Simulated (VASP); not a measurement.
# Pt (Pm-3m) in VASP: single point with PBEsol

Aim: the single point of Pt with PBEsol.

All numbers are computed with VASP 6.6.1; they aren't measurements. Logs are shortened: lines on timing, memory, paths and dates and some standing lists are left out, and cuts for length are marked.

## 1. The cell of the first run

It takes space group Pm-3m (No. 221, cubic). Conventional cell: a = 2.588 Å, b = 2.588 Å, c = 2.588 Å, α = 90.00°, β = 90.00°, γ = 90.00°. Within 3.4 Å of Pt (site symmetry m-3m) lie 6 Pt at 2.59 Å.

This isn't the form of Pt at room conditions, which is fcc.

## 2. Single point, PBEsol

The input, INCAR:

```
SYSTEM = Pt
ALGO     = Normal         ! electronic algorithm
EDIFF    = 1E-6           ! SCF threshold, eV
ENCUT    = 500            ! plane-wave cutoff, eV
GGA      = PS             ! functional
GGA_COMPAT= .False.      
ISIF     = 2              ! what is computed and relaxed
ISMEAR   = -1             ! smearing method
LASPH    = .True.         ! aspherical terms in the spheres
LCHARG   = .True.         ! write CHGCAR
LELF     = .True.         ! ELF
LREAL    = .False.        ! projectors in reciprocal space
LVHAR    = .True.       
LWAVE    = .False.        ! write WAVECAR
NBANDS   = 11             ! bands
NELM     = 120            ! most SCF steps
PREC     = Accurate       ! precision mode
SIGMA    = 0.1            ! smearing width, eV
```

The input, KPOINTS:

```
k-points
0
Gamma
  12 12 12
  0 0 0
```

The input, POSCAR:

```
Pt
1.0
    2.5881137393      0.0000000000      0.0000000000
    0.0000000000      2.5881137393      0.0000000000
    0.0000000000      0.0000000000      2.5881137393
Pt
1
Direct
    0.0000000000      0.0000000000      0.0000000000
```

Potentials or basis: VASP PAW PBE potentials, release 64 (Pt).

Started as:

```bash
$ cat potpaw_PBE.64/Pt/POTCAR > POTCAR
$ mpirun -np 1 vasp_std > vasp.out
```

OUTCAR:

```text
SYSTEM = Pt
   EDIFF = 1E-6
   ENCUT = 500
   GGA = PS
   ISIF = 2
   ISMEAR = -1
   LASPH = .True.
   LREAL = .False.
   NELM = 120
   PREC = Accurate

 ion  position               nearest neighbor table
   1  0.000  0.000  0.000-

  LATTYP: Found a simple cubic cell.
 ALAT       =     2.5881137393

  Lattice vectors:

 A1 = (   2.5881137393,   0.0000000000,   0.0000000000)
 A2 = (   0.0000000000,   2.5881137393,   0.0000000000)
 A3 = (   0.0000000000,   0.0000000000,   2.5881137393)

Analysis of symmetry for initial positions (statically):
=====================================================================
 Subroutine PRICEL returns:
 Original cell was already a primitive cell.

 Routine SETGRP: Setting up the symmetry group for a
 simple cubic supercell.

 Subroutine GETGRP returns: Found 48 space group operations
 (whereof 48 operations were pure point group operations)
 out of a pool of 48 trial point group operations.

The static configuration has the point symmetry O_h .

Analysis of symmetry for dynamics (positions and initial velocities):
=====================================================================
 Subroutine PRICEL returns:
 Original cell was already a primitive cell.

 Routine SETGRP: Setting up the symmetry group for a
 simple cubic supercell.

 Subroutine GETGRP returns: Found 48 space group operations
 (whereof 48 operations were pure point group operations)
 out of a pool of 48 trial point group operations.

The dynamic configuration has the point symmetry O_h .

 Subroutine INISYM returns: Found 48 space group operations
 (whereof 48 operations are pure point group operations),
 and found     1 'primitive' translations

----------------------------------------------------------------------------------------

                                     Primitive cell

  volume of cell :      17.3360

  direct lattice vectors                    reciprocal lattice vectors
     2.588113739  0.000000000  0.000000000     0.386381783  0.000000000  0.000000000
     0.000000000  2.588113739  0.000000000     0.000000000  0.386381783  0.000000000
     0.000000000  0.000000000  2.588113739     0.000000000  0.000000000  0.386381783

  length of vectors
     2.588113739  2.588113739  2.588113739     0.386381783  0.386381783  0.386381783

  position of ions in fractional coordinates (direct lattice)
     0.000000000  0.000000000  0.000000000

  ion indices of the primitive-cell ions
   primitive index   ion index
                 1           1

----------------------------------------------------------------------------------------

 KPOINTS: k-points

Automatic generation of k-mesh.
 Grid dimensions read from file:
 generate k-points for:   12   12   12

 Generating k-lattice:

  Cartesian coordinates                     Fractional coordinates (reciprocal lattice)
     0.032198482  0.000000000  0.000000000     0.083333333  0.000000000  0.000000000
     0.000000000  0.032198482  0.000000000     0.000000000  0.083333333  0.000000000
     0.000000000  0.000000000  0.032198482     0.000000000  0.000000000  0.083333333

  Length of vectors
     0.032198482  0.032198482  0.032198482

  Shift w.r.t. Gamma in fractional coordinates (k-lattice)
     0.000000000  0.000000000  0.000000000

 Subroutine IBZKPT returns following result:
 ===========================================

 Found     84 irreducible k-points:

 Following reciprocal coordinates:
            Coordinates               Weight
  0.000000  0.000000  0.000000      1.000000
  0.083333  0.000000  0.000000      6.000000
  0.166667  0.000000  0.000000      6.000000
  0.250000  0.000000  0.000000      6.000000
  0.333333  0.000000  0.000000      6.000000
  0.416667  0.000000  0.000000      6.000000
[... 16 lines left out ...]
  0.333333  0.333333  0.000000     12.000000
  0.416667  0.333333  0.000000     24.000000
 [... further k-points ...]
   k-points           NKPTS =     84   k-points in BZ     NKDIM =     84   number of bands    NBANDS=     11
   number of dos      NEDOS =    301   number of ions     NIONS =      1
   total plane-waves  NPLWV =   8000
   dimension x,y,z NGX =    20 NGY =   20 NGZ =   20
   dimension x,y,z NGXF=    40 NGYF=   40 NGZF=   40
   ions per type =               1
   NGX,Y,Z   is equivalent  to a cutoff of  12.85, 12.85, 12.85 a.u.
   NGXF,Y,Z  is equivalent  to a cutoff of  25.69, 25.69, 25.69 a.u.
 SYSTEM =  Pt
   PREC   = accura    normal or accurate (medium, high low for compatibility)
   ISTART =      0    job   : 0-new  1-cont  2-samecut
   ICHARG =      2    charge: 1-file 2-atom 10-const
   ISPIN  =      1    spin polarized calculation?
   LNONCOLLINEAR =      F non collinear calculations
   LSORBIT =      F    spin-orbit coupling
   LASPH  =      T    aspherical Exc in radial PAW
   ENCUT  =  500.0 eV  36.75 Ry    6.06 a.u.   4.72  4.72  4.72*2*pi/ulx,y,z
   NELM   =    120;   NELMIN=  2; NELMDL= -5     # of ELM steps
   EDIFF  = 0.1E-05   stopping-criterion for ELM
   LREAL  =      F    real-space projection
   EDIFFG = 0.1E-04   stopping-criterion for IOM
   NSW    =      0    number of steps for IOM
   IBRION =     -1    ionic relax: 0-MD 1-quasi-New 2-CG
   NFREE  =      0    steps in history (QN), initial steepest desc. (CG)
   ISIF   =      2    stress and relaxation
   ISYM   =      2    0-nonsym 1-usesym 2-fastsym
   POTIM  = 0.5000    time-step for ionic-motion
   TEBEG  =    0.0;   TEEND  =   0.0 temperature during run
   PSTRESS=    0.0 pullay stress
   NELECT =      10.0000    total number of electrons
   NUPDOWN=      -1.0000    fix difference up-down
   EMIN   =  10.00;   EMAX   =-10.00  energy-range for DOS
   EFERMI =   0.00;   METHOD = LEGACY
   ISMEAR =    -1;   SIGMA  =   0.10  broadening in eV -4-tet -1-fermi 0-gaus
   EFERMI_NEDOS =   21; number of points for ismear=-14 and -15
   IALGO  =     38    algorithm
   IMIX   =      4    mixing-type and parameters
     AMIX     =   0.40;   BMIX     =  1.00
     AMIX_MAG =   1.60;   BMIX_MAG =  1.00
  volume/ion in A,a.u.               =      17.34       116.99
  Fermi-wavevector in a.u.,A,eV,Ry     =   1.362777  2.575275 25.268213  1.857161
  Thomas-Fermi vector in A             =   2.489237
   LORBIT       =      0    0 simple, 1 ext, 2 COOP (PROOUT), +10 PAW based schemes
   GGA     = PS    functional components
   LHFCALC =     F    Hartree Fock is set to
   AEXX    =    0.0000 exact exchange contribution
   IVDW    =     0    specifies the selected vdW correction
   LEPSILON=     F    determine dielectric tensor
   LRPA    =     F    only Hartree local field effects (RPA)
 non-spin polarized calculation
  energy-cutoff  :      500.00
  volume of cell :       17.34
 maximum number of plane-waves:       466
 NGX is ok and might be reduce to    20

 number of electron      10.0000000 magnetization

 number of electron       9.9999999 magnetization

 Free energy of the ion-electron system (eV)
  ---------------------------------------------------
  ext. energy  EPLUGINS =         0.00000000
  ---------------------------------------------------
  free energy    TOTEN  =        -6.45133576 eV

  energy without entropy =       -6.40973102  energy(sigma->0) =       -6.43053339

 E-fermi :   8.6260     XC(G=0): -12.6746

 val. band max:        8.6255030404   @ k =   0.0833   0.0833   0.0000
 cond. band min:       8.6390128458   @ k =   0.5000   0.1667   0.0000
 fundamental gap:      0.0135098054
 Fermi energy:         8.6259668266

 k-point     1 :       0.0000    0.0000    0.0000
  band No.  band energies     occupation
      1      -0.1555      2.00000
      2       2.6848      2.00000
      3       2.6849      2.00000
      4       9.0118      0.04135
      5       9.0118      0.04135
      6       9.0118      0.04135
      7      24.0310      0.00000
      8      24.0310      0.00000
      9      24.0310      0.00000
     10      29.8853      0.00000
     11      32.6847      0.00000

 k-point     2 :       0.0833    0.0000    0.0000
  band No.  band energies     occupation
      1       0.0466      2.00000
      2       2.7233      2.00000
      3       2.8705      2.00000
      4       8.8227      0.24545
      5       8.8227      0.24544
      6       9.0266      0.03576
      7      22.7091      0.00000
      8      24.3956      0.00000
      9      24.3956      0.00000
     10      30.6671      0.00000
     11      31.4476      0.00000

 k-point     3 :       0.1667    0.0000    0.0000
  band No.  band energies     occupation
      1       0.5829      2.00000
      2       2.8300      2.00000
      3       3.4524      2.00000
      4       8.3397      1.89195
      5       8.3397      1.89195
      6       9.0671      0.02399
      7      20.2974      0.00000
      8      25.3833      0.00000
      9      25.3833      0.00000
     10      29.4709      0.00000
     11      31.1359      0.00000

 k-point     4 :       0.2500    0.0000    0.0000
  band No.  band energies     occupation
      1       1.2717      2.00000
      2       2.9802      2.00000
      3       4.4697      2.00000
      4       7.7445      1.99970
      5       7.7445      1.99970
      6       9.1230      0.01379
      7      17.8831      0.00000
      8      26.7516      0.00000
      9      26.7516      0.00000
     10      27.6891      0.00000
     11      30.9293      0.00000

 k-point     5 :       0.3333    0.0000    0.0000
  band No.  band energies     occupation
      1       1.9183      2.00000
      2       3.1359      2.00000
      3       5.8475      2.00000
      4       7.2071      2.00000
      5       7.2071      2.00000
      6       9.1795      0.00786
      7      15.7434      0.00000
      8      26.3147      0.00000
      9      28.2267      0.00000
     10      28.2267      0.00000
     11      30.0585      0.00000
[... 211 lines left out ...]
 k-point    21 :       0.4167    0.2500    0.0000
  band No.  band energies     occupation
      1       3.2129      2.00000
      2       3.9646      2.00000
      3       5.7420      2.00000
      4       7.0450      2.00000
      5       8.0754      1.99191
      6       9.5748      0.00015
      7      14.9688      0.00000
      8      22.7315      0.00000
      9      25.9204      0.00000
     10      28.8667      0.00000
     11      32.7029      0.00000

 k-point    22 :       0.5000    0.2500    0.0000
  band No.  band energies     occupation
      1       3.3443      2.00000
      2       3.8689      2.00000
      3       5.7422      2.00000
      4       6.9224      2.00000
      5       8.0976      1.98991
      6      11.0579      0.00000
      7      13.4189      0.00000
      8      23.9332      0.00000
      9      24.7472      0.00000
     10      28.0976      0.00000
     11      33.8632      0.00000

 k-point    23 :       0.3333    0.3333    0.0000
  band No.  band energies     occupation
      1       3.1635      2.00000
      2       3.7297      2.00000
      3       7.0598      2.00000
      4       7.4330      1.99999
      5       7.5663      1.99995
      6       8.3038      1.92326
      7      17.1111      0.00000
      8      20.1868      0.00000
      9      26.0727      0.00000
     10      30.7346      0.00000
     11      32.3932      0.00000

 k-point    24 :       0.4167    0.3333    0.0000
  band No.  band energies     occupation
      1       3.1967      2.00000
      2       3.5478      2.00000
      3       7.1491      2.00000
      4       7.5649      1.99995
      5       7.5767      1.99994
      6      10.2115      0.00000
      7      15.2542      0.00000
      8      20.8081      0.00000
      9      24.5855      0.00000
     10      29.5811      0.00000
     11      32.6139      0.00000

 [... further k-points ...]

------------------------ aborting loop because EDIFF is reached ----------------------------------------

  FORCE on cell =-STRESS in cart. coord.  units (eV):
  Direction    XX          YY          ZZ          XY          YZ          ZX
  --------------------------------------------------------------------------------------
  -------------------------------------------------------------------------------------
  Total       -0.0448680     -0.0448680     -0.0448680      0.0000000      0.0000000     -0.0000000
  in kB       -4.1466465     -4.1466465     -4.1466465      0.0000000      0.0000000     -0.0000000
  external PRESSURE =      -4.1466465 kB  Pullay stress =       0.0000000 kB

 VOLUME and BASIS-vectors are now :
 -----------------------------------------------------------------------------
  energy-cutoff  :      500.00
  volume of cell :       17.34
      direct lattice vectors                 reciprocal lattice vectors
     2.588113739  0.000000000  0.000000000     0.386381783  0.000000000  0.000000000
     0.000000000  2.588113739  0.000000000     0.000000000  0.386381783  0.000000000
     0.000000000  0.000000000  2.588113739     0.000000000  0.000000000  0.386381783

 POSITION                                       TOTAL-FORCE (eV/Angst)
 -----------------------------------------------------------------------------------
      0.00000      0.00000      0.00000         0.000000      0.000000      0.000000
 -----------------------------------------------------------------------------------
    total drift:                               -0.000000      0.000000      0.000000

  FREE ENERGIE OF THE ION-ELECTRON SYSTEM (eV)
  ---------------------------------------------------
  free  energy   TOTEN  =        -6.4513357606 eV

  energy  without entropy=       -6.4097310226  energy(sigma->0) =       -6.43053339
```

Run time: 8.9 s. Hardware: 1 thread of Intel Xeon (Emerald Rapids), shared host; peak memory 0.13 GiB.

What came out:

```yaml
Free_energy: -6.4513 eV
Pressure: -0.4 GPa
Band_gap_on_the_k_mesh: zero (bands 5 and 6 overlap by 3.23 eV)
```

Levels at points of the mesh, in eV from the Fermi level:
```csv
k point,band 1,band 2,band 3,band 4,band 5,band 6,band 7,band 8,band 9,band 10
"(0.00, 0.00, 0.00)",-8.78,-5.94,-5.94,0.39,0.39,0.39,15.41,15.41,15.41,21.26
"(0.50, 0.00, 0.00)",-6.07,-5.33,-1.91,-1.91,-0.69,0.61,4.71,16.53,19.73,21.40
"(0.50, 0.50, 0.00)",-6.13,-4.84,-1.49,-1.49,2.09,4.48,4.48,9.98,13.63,21.61
"(0.50, 0.50, 0.50)",-5.07,-5.07,-5.07,2.25,2.25,9.82,10.25,10.25,10.25,17.37
```

Caveat: the PAW data sets were made with another functional, which shifts forces and pressure a little; spin-orbit coupling is left out, which moves the levels of the heavy elements.
